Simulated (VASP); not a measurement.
Wanted: the native input for a VASP 6.6.1 run.

```yaml
Task: relaxation of cell and atoms
Functional: PBE
Potentials_or_basis: VASP PAW PBE potentials, release 64 (Ir, C)
Cutoff: 600 eV
k_mesh: 6 × 6 × 6
Occupations: gaussian, width 0.1 eV
Spin: no spin polarisation
Dipole_correction: no
Further_INCAR_settings: ALGO = Normal; EDIFF = 1e-06; IBRION = 2; EDIFFG = -0.04; NSW = 90; ISIF = 3
```

The structure of Ir2C lies in POSCAR:

```
Ir2C
1.0
    1.5038703935      0.8682599765      4.5420732977
   -1.5038703935      0.8682599765      4.5420732977
    0.0000000000     -1.7365199530      4.5420732977
Ir C
2 1
Direct
    0.7500000000      0.7500000000      0.7500000000
    0.2500000000      0.2500000000      0.2500000000
    0.0000000000      0.0000000000      0.0000000000
```

One way to write it, as run:

INCAR

```
SYSTEM = Ir2C
  PREC = Accurate
  ENCUT = 600
  EDIFF = 1E-6
  ISMEAR = 0
  SIGMA = 0.1
  LREAL = .FALSE.
  LASPH = .TRUE.
  NELM = 60
  ALGO = Normal
  ISIF = 3
  LWAVE = .FALSE.
  LCHARG = .FALSE.
  GGA = PE
  IBRION = 2
  NSW = 90
  EDIFFG = -0.04
```

KPOINTS

```
regular mesh
0
G
  6 6 6
  0 0 0
```

Potentials or basis: VASP PAW PBE potentials, release 64 (Ir, C).

Run with:

```console
$ cat potpaw_PBE.64/Ir/POTCAR potpaw_PBE.64/C/POTCAR > POTCAR
$ mpirun -np 1 vasp_std > vasp.out
```

Results of the run:

```
Relaxed volume                        : 12.40 Å³/atom
Relaxed cell                          : a = 4.485 Å, b = 4.485 Å, c = 4.485 Å, α = 42.43°, β = 42.43°, γ = 42.43°
Space group after relaxing (to 0.1 Å) : R-3m (No. 166)
Energy gained by relaxing             : 131.5 meV/atom
Ionic steps                           : 15
Pressure after relaxing               : -0.1 GPa
Largest force after relaxing          : 0.030 eV/Å
Band gap on the k mesh                : zero (bands 11 and 12 overlap by 3.13 eV)
```

Caveat: the k points lie up to 0.38 Å⁻¹ apart in the final cell, too coarse for converged energies and pressures of a metal; spin-orbit coupling is left out, which moves the levels of the heavy elements.

It took 3.3 min on 1 thread of Intel(R) Xeon(R) 6975P-C (Granite Rapids), with other jobs on the host, peak memory 0.27 GiB.
